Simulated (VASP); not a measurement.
CdSe, 4 atoms in the cell. It takes space group P6_3mc (No. 186, hexagonal). Conventional cell: a = 4.222 Å, b = 4.222 Å, c = 6.881 Å, α = 90.00°, β = 90.00°, γ = 120.00°. Cd (site symmetry 3m) has 4 Se at 2.58 to 2.59 Å within 3.4 Å. Within 3.4 Å of Se (site symmetry 3m) lie 4 Cd at 2.58 to 2.59 Å. 

* Program: VASP 6.6.1
* Task: single point
* Functional: r2SCAN
* Potentials or basis: VASP PAW PBE potentials, release 64 (Cd, Se)
* Cutoff: 520 eV
* k mesh: 10 × 10 × 6
* Occupations: gaussian, width 0.05 eV
* Spin: no spin polarisation
* Dipole correction: no
* Further INCAR settings: ALGO = Normal; EDIFF = 1e-06; NBANDS = 26

Potentials or basis: VASP PAW PBE potentials, release 64 (Cd, Se).

Command:

```sh
$ cat potpaw_PBE.64/Cd/POTCAR potpaw_PBE.64/Se/POTCAR > POTCAR
$ cp INCAR.step1 INCAR
$ mpirun -np 1 vasp_std > vasp.out
$ cp INCAR.step2 INCAR
$ mpirun -np 1 vasp_std > vasp.out
```

Hardware: 1 thread of Intel(R) Xeon(R) 6975P-C (Granite Rapids) (shared host).

Q: Estimate the wall time of this run.

A: Wall time 7 min on 1 thread of Intel(R) Xeon(R) 6975P-C (Granite Rapids), with other jobs on the host, peak memory 0.32 GiB. Counts: k points 56.
